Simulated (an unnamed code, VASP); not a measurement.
TiC in VASP and in the unnamed code

```
Ti C
1.0
     1.56118   -2.37565    0.00000
     1.56118    2.37565    0.00000
     0.00000    0.00000    2.89597
Ti C
1 1
Direct
  0.50000 0.50000 0.00000
  0.00000 0.00000 0.50000
```

Alike in both runs: task relaxation of cell and atoms; functional PBE; k mesh 22 × 22 × 20; occupations gaussian, width 0.1 eV; no spin polarisation.

```csv
,VASP,unnamed code
version,VASP 6.6.1,unnamed code
potentials or method,"VASP PAW PBE potentials, release 64 (Ti_sv, C)","scalar-relativistic, plane waves, PAW"
plane-wave cutoff (eV),600,420
valence electrons in the cell,16,16
```

VASP gave:

| Property | Result |
| --- | --- |
| gap on the k mesh at the Fermi level, each at its own relaxed structure (eV) | none |
| relaxed volume (Å³/atom) | 10.65 |
| relaxed length of the cell vector where the two differ most in proportion (Å) | 2.822 |

Problem. What did the unnamed code give for the same quantities?

Solution. gap on the k mesh at the Fermi level, each at its own relaxed structure (eV): none; relaxed volume (Å³/atom): 10.66; relaxed length of the cell vector where the two differ most in proportion (Å): 2.825.

A gap of «none» marks a metal or a gap that the smearing closes.

Time and hardware:

|  | VASP | unnamed code |
| --- | --- | --- |
| wall time | not given | 141 s |
| run on | 1 core | 1 thread |
| processor | Intel Xeon 6975P-C (Granite Rapids) | Arm Neoverse V2 |
| launch command | `mpirun -np 1 vasp_std > vasp.out` | `dft run input.yaml --threads 1 --pin off --max-ram 2560MiB --backend cpu --events-out ev --progress --plain --runs-dir out` |

Each time is that of a single run on a host shared with other jobs, which can slow it. The unnamed code's time covers its whole relaxation, of 6 steps. The unnamed code was a development build.
